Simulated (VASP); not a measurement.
# Zn2B in VASP: a series of runs

Runs on Zn2B. Level: PBE. Tasks: single point, relaxation of cell and atoms.

All numbers are computed with VASP 6.6.1; they aren't measurements. Logs are shortened: lines on timing, memory, paths and dates and some standing lists are left out, and cuts for length are marked.

## (1) The cell of the first run

Symmetry: Fm-3m, No. 225, cubic system. Conventional cell: a = 5.291 Å, b = 5.291 Å, c = 5.291 Å, α = 90.00°, β = 90.00°, γ = 90.00°. Zn (site symmetry -43m) has 4 B at 2.29 Å and 6 Zn at 2.65 Å within 3.0 Å. B (site symmetry m-3m) has 8 Zn at 2.29 Å within 3.0 Å.

## (2) Single point, PBE

The input, INCAR:

```
  PREC = Accurate
  ENCUT = 520
  EDIFF = 1E-7
  ISMEAR = 0
  SIGMA = 0.1
  LREAL = False
  LASPH = True
  NELM = 100
  ALGO = Normal
  ISIF = 2
  LWAVE = False
  LCHARG = False
  GGA = PE
  NBANDS = 20
```

The input, KPOINTS:

```
Automatic mesh
0
Gamma
  16 16 16
```

The input, POSCAR:

```
Zn2B
1.0
    0.0000000000      2.6457139487      2.6457139487
    2.6457139487      0.0000000000      2.6457139487
    2.6457139487      2.6457139487      0.0000000000
Zn B
2 1
Direct
    0.2500000000      0.2500000000      0.2500000000
    0.7500000000      0.7500000000      0.7500000000
    0.0000000000      0.0000000000      0.0000000000
```

Potentials or basis: VASP PAW PBE potentials, release 64 (Zn, B).

Command:

```sh
> cat potpaw_PBE.64/Zn/POTCAR potpaw_PBE.64/B/POTCAR > POTCAR
> mpirun -np 1 vasp_std > vasp.out
```

OUTCAR:

```text
PREC = Accurate
   ENCUT = 520
   EDIFF = 1E-7
   ISMEAR = 0
   LREAL = False
   LASPH = True
   NELM = 100
   ISIF = 2
   GGA = PE

 ion  position               nearest neighbor table
   1  0.250  0.250  0.250-   3 2.29   3 2.29   3 2.29   3 2.29   2 2.65   2 2.65   2 2.65   2 2.65
                             2 2.65   2 2.65
   2  0.750  0.750  0.750-   3 2.29   3 2.29   3 2.29   3 2.29   1 2.65   1 2.65   1 2.65   1 2.65
                             1 2.65   1 2.65
   3  0.000  0.000  0.000-   2 2.29   2 2.29   2 2.29   1 2.29   2 2.29   1 2.29   1 2.29   1 2.29

  LATTYP: Found a face centered cubic cell.
 ALAT       =     5.2914278974

  Lattice vectors:

 A1 = (   0.0000000000,   2.6457139487,   2.6457139487)
 A2 = (   2.6457139487,   0.0000000000,   2.6457139487)
 A3 = (   2.6457139487,   2.6457139487,   0.0000000000)

Analysis of symmetry for initial positions (statically):
=====================================================================
 Subroutine PRICEL returns:
 Original cell was already a primitive cell.

 Routine SETGRP: Setting up the symmetry group for a
 face centered cubic supercell.

 Subroutine GETGRP returns: Found 48 space group operations
 (whereof 48 operations were pure point group operations)
 out of a pool of 48 trial point group operations.

The static configuration has the point symmetry O_h .

Analysis of symmetry for dynamics (positions and initial velocities):
=====================================================================
 Subroutine PRICEL returns:
 Original cell was already a primitive cell.

 Routine SETGRP: Setting up the symmetry group for a
 face centered cubic supercell.

 Subroutine GETGRP returns: Found 48 space group operations
 (whereof 48 operations were pure point group operations)
 out of a pool of 48 trial point group operations.

The dynamic configuration has the point symmetry O_h .

 Subroutine INISYM returns: Found 48 space group operations
 (whereof 48 operations are pure point group operations),
 and found     1 'primitive' translations

----------------------------------------------------------------------------------------

                                     Primitive cell

  volume of cell :      37.0389

  direct lattice vectors                    reciprocal lattice vectors
     0.000000000  2.645713949  2.645713949    -0.188984905  0.188984905  0.188984905
     2.645713949  0.000000000  2.645713949     0.188984905 -0.188984905  0.188984905
     2.645713949  2.645713949  0.000000000     0.188984905  0.188984905 -0.188984905

  length of vectors
     3.741604548  3.741604548  3.741604548     0.327331458  0.327331458  0.327331458

  position of ions in fractional coordinates (direct lattice)
     0.250000000  0.250000000  0.250000000
     0.750000000  0.750000000  0.750000000
     0.000000000  0.000000000  0.000000000

  ion indices of the primitive-cell ions
   primitive index   ion index
                 1           1
                 2           2
                 3           3

----------------------------------------------------------------------------------------

 KPOINTS: Automatic mesh

Automatic generation of k-mesh.
 Grid dimensions read from file:
 generate k-points for:   16   16   16

 Generating k-lattice:

  Cartesian coordinates                     Fractional coordinates (reciprocal lattice)
    -0.011811557  0.011811557  0.011811557     0.062500000  0.000000000  0.000000000
     0.011811557 -0.011811557  0.011811557     0.000000000  0.062500000  0.000000000
     0.011811557  0.011811557 -0.011811557     0.000000000  0.000000000  0.062500000

  Length of vectors
     0.020458216  0.020458216  0.020458216

  Shift w.r.t. Gamma in fractional coordinates (k-lattice)
     0.000000000  0.000000000  0.000000000

 Subroutine IBZKPT returns following result:
 ===========================================

 Found    145 irreducible k-points:

 Following reciprocal coordinates:
            Coordinates               Weight
  0.000000  0.000000  0.000000      1.000000
  0.062500  0.000000  0.000000      8.000000
  0.125000  0.000000  0.000000      8.000000
  0.187500  0.000000  0.000000      8.000000
  0.250000  0.000000  0.000000      8.000000
  0.312500  0.000000  0.000000      8.000000
[... 16 lines left out ...]
 -0.125000  0.062500  0.000000     24.000000
 -0.062500  0.062500  0.000000     12.000000
 [... further k-points ...]
   k-points           NKPTS =    145   k-points in BZ     NKDIM =    145   number of bands    NBANDS=     20
   number of dos      NEDOS =    301   number of ions     NIONS =      3
   total plane-waves  NPLWV =  21952
   dimension x,y,z NGX =    28 NGY =   28 NGZ =   28
   dimension x,y,z NGXF=    56 NGYF=   56 NGZF=   56
   ions per type =               2   1
   NGX,Y,Z   is equivalent  to a cutoff of  12.44, 12.44, 12.44 a.u.
   NGXF,Y,Z  is equivalent  to a cutoff of  24.88, 24.88, 24.88 a.u.
 SYSTEM =  unknown system
   PREC   = accura    normal or accurate (medium, high low for compatibility)
   ISTART =      0    job   : 0-new  1-cont  2-samecut
   ICHARG =      2    charge: 1-file 2-atom 10-const
   ISPIN  =      1    spin polarized calculation?
   LNONCOLLINEAR =      F non collinear calculations
   LSORBIT =      F    spin-orbit coupling
   LASPH  =      T    aspherical Exc in radial PAW
   ENCUT  =  520.0 eV  38.22 Ry    6.18 a.u.   6.96  6.96  6.96*2*pi/ulx,y,z
   NELM   =    100;   NELMIN=  2; NELMDL= -5     # of ELM steps
   EDIFF  = 0.1E-06   stopping-criterion for ELM
   LREAL  =      F    real-space projection
   EDIFFG = 0.1E-05   stopping-criterion for IOM
   NSW    =      0    number of steps for IOM
   IBRION =     -1    ionic relax: 0-MD 1-quasi-New 2-CG
   NFREE  =      0    steps in history (QN), initial steepest desc. (CG)
   ISIF   =      2    stress and relaxation
   ISYM   =      2    0-nonsym 1-usesym 2-fastsym
   POTIM  = 0.5000    time-step for ionic-motion
   TEBEG  =    0.0;   TEEND  =   0.0 temperature during run
   PSTRESS=    0.0 pullay stress
   NELECT =      27.0000    total number of electrons
   NUPDOWN=      -1.0000    fix difference up-down
   EMIN   =  10.00;   EMAX   =-10.00  energy-range for DOS
   EFERMI =   0.00;   METHOD = LEGACY
   ISMEAR =     0;   SIGMA  =   0.10  broadening in eV -4-tet -1-fermi 0-gaus
   EFERMI_NEDOS =   21; number of points for ismear=-14 and -15
   IALGO  =     38    algorithm
   IMIX   =      4    mixing-type and parameters
     AMIX     =   0.40;   BMIX     =  1.00
     AMIX_MAG =   1.60;   BMIX_MAG =  1.00
  volume/ion in A,a.u.               =      12.35        83.32
  Fermi-wavevector in a.u.,A,eV,Ry     =   1.473363  2.784253 29.535522  2.170800
  Thomas-Fermi vector in A             =   2.588266
   LORBIT       =      0    0 simple, 1 ext, 2 COOP (PROOUT), +10 PAW based schemes
   GGA     = PE    functional components
   LHFCALC =     F    Hartree Fock is set to
   AEXX    =    0.0000 exact exchange contribution
   IVDW    =     0    specifies the selected vdW correction
   LEPSILON=     F    determine dielectric tensor
   LRPA    =     F    only Hartree local field effects (RPA)
 non-spin polarized calculation
 Gauss-broadening in eV      SIGMA  =   0.10
  energy-cutoff  :      520.00
  volume of cell :       37.04
 maximum number of plane-waves:      1012
   NGX = 13   NGY = 13   NGZ = 13

 number of electron      27.0000022 magnetization

 Free energy of the ion-electron system (eV)
  ---------------------------------------------------
  ext. energy  EPLUGINS =         0.00000000
  ---------------------------------------------------
  free energy    TOTEN  =        -7.88138202 eV

  energy without entropy =       -7.87760951  energy(sigma->0) =       -7.87949576

 E-fermi :   3.3842     XC(G=0): -11.6470

 val. band max:        3.3676048215   @ k =  -0.3750   0.1875   0.0000
 cond. band min:       3.4000978007   @ k =   0.5000   0.1250   0.0000
 fundamental gap:      0.0324929792
 Fermi energy:         3.3841507963

 k-point     1 :       0.0000    0.0000    0.0000
  band No.  band energies     occupation
      1      -8.1093      2.00000
      2      -4.5735      2.00000
      3      -4.5735      2.00000
      4      -4.5735      2.00000
      5      -4.4847      2.00000
      6      -4.4847      2.00000
[... 12 lines left out ...]
     19      12.2236      0.00000
     20      14.5782      0.00000

 k-point     2 :       0.0625    0.0000    0.0000
  band No.  band energies     occupation
      1      -8.0526      2.00000
      2      -4.5709      2.00000
      3      -4.5646      2.00000
      4      -4.5646      2.00000
      5      -4.4700      2.00000
      6      -4.4700      2.00000
[... 12 lines left out ...]
     19      12.5691      0.00000
     20      14.1869      0.00000

 k-point     3 :       0.1250    0.0000    0.0000
  band No.  band energies     occupation
      1      -7.8841      2.00000
      2      -4.5620      2.00000
      3      -4.5375      2.00000
      4      -4.5375      2.00000
      5      -4.4272      2.00000
      6      -4.4272      2.00000
[... 12 lines left out ...]
     19      13.1227      0.00000
     20      13.5874      0.00000

 k-point     4 :       0.1875    0.0000    0.0000
  band No.  band energies     occupation
      1      -7.6093      2.00000
      2      -4.5436      2.00000
      3      -4.4919      2.00000
      4      -4.4919      2.00000
      5      -4.3597      2.00000
      6      -4.3597      2.00000
[... 12 lines left out ...]
     19      13.0359      0.00000
     20      13.2198      0.00000

 k-point     5 :       0.2500    0.0000    0.0000
  band No.  band energies     occupation
      1      -7.2406      2.00000
      2      -4.5094      2.00000
      3      -4.4285      2.00000
      4      -4.4285      2.00000
      5      -4.2721      2.00000
      6      -4.2721      2.00000
[... 12 lines left out ...]
     19      12.7769      0.00000
     20      13.2749      0.00000
[... 353 lines left out ...]
      6      -4.2094      2.00000
[... 12 lines left out ...]
     19      12.6021      0.00000
     20      13.1351      0.00000

 k-point    22 :      -0.1875    0.0625    0.0000
  band No.  band energies     occupation
      1      -7.4488      2.00000
      2      -4.5589      2.00000
      3      -4.4809      2.00000
      4      -4.4187      2.00000
      5      -4.3414      2.00000
      6      -4.3025      2.00000
[... 12 lines left out ...]
     19      12.4243      0.00000
     20      13.2210      0.00000

 k-point    23 :      -0.1250    0.0625    0.0000
  band No.  band energies     occupation
      1      -7.7549      2.00000
      2      -4.5767      2.00000
      3      -4.5317      2.00000
      4      -4.4714      2.00000
      5      -4.4184      2.00000
      6      -4.3788      2.00000
[... 12 lines left out ...]
     19      12.7387      0.00000
     20      13.3475      0.00000

 k-point    24 :      -0.0625    0.0625    0.0000
  band No.  band energies     occupation
      1      -7.9587      2.00000
      2      -4.5792      2.00000
      3      -4.5599      2.00000
      4      -4.5225      2.00000
      5      -4.4603      2.00000
      6      -4.4355      2.00000
[... 12 lines left out ...]
     19      13.0506      0.00000
     20      13.3845      0.00000

 [... further k-points ...]
[... 5 lines left out ...]
  --------------------------------------------------------------------------------------
  -------------------------------------------------------------------------------------
  Total        0.1197302      0.1197302      0.1197302     -0.0000000     -0.0000000     -0.0000000
  in kB        5.1791162      5.1791162      5.1791162     -0.0000000     -0.0000000     -0.0000000
  external PRESSURE =       5.1791162 kB  Pullay stress =       0.0000000 kB

 VOLUME and BASIS-vectors are now :
 -----------------------------------------------------------------------------
  energy-cutoff  :      520.00
  volume of cell :       37.04
      direct lattice vectors                 reciprocal lattice vectors
     0.000000000  2.645713949  2.645713949    -0.188984905  0.188984905  0.188984905
     2.645713949  0.000000000  2.645713949     0.188984905 -0.188984905  0.188984905
     2.645713949  2.645713949  0.000000000     0.188984905  0.188984905 -0.188984905

 POSITION                                       TOTAL-FORCE (eV/Angst)
 -----------------------------------------------------------------------------------
      1.32286      1.32286      1.32286         0.000000     -0.000000     -0.000000
      3.96857      3.96857      3.96857        -0.000000      0.000000      0.000000
      0.00000      0.00000      0.00000         0.000000      0.000000      0.000000
 -----------------------------------------------------------------------------------
    total drift:                                0.000000      0.000000      0.000000

  FREE ENERGIE OF THE ION-ELECTRON SYSTEM (eV)
  ---------------------------------------------------
  free  energy   TOTEN  =        -7.8813820236 eV

  energy  without entropy=       -7.8776095051  energy(sigma->0) =       -7.87949576
```

Wall time 67 s (1 thread of Intel Xeon Platinum 8488C (Sapphire Rapids), shared host); peak memory 0.22 GiB.

What came out:

- Free energy: -7.8814 eV
- Pressure: 0.5 GPa

Levels at points of the mesh, in eV from the Fermi level:
```
           k point  band 10  band 11  band 12  band 13  band 14  band 15  band 16  band 17  band 18  band 19
(0.00, 0.00, 0.00)    -6.42    -6.42     2.11     2.11     2.11     4.42     4.42     4.42     4.42     8.84
(0.50, 0.00, 0.00)    -7.10    -6.41    -6.28     0.62     0.62     3.39     5.37     5.37     7.62    10.15
(0.50, 0.50, 0.00)    -6.44    -6.11    -4.59    -2.25    -2.25     1.65     2.75    10.26    11.13    11.13
```

(Part 1 of 2 ends here.)
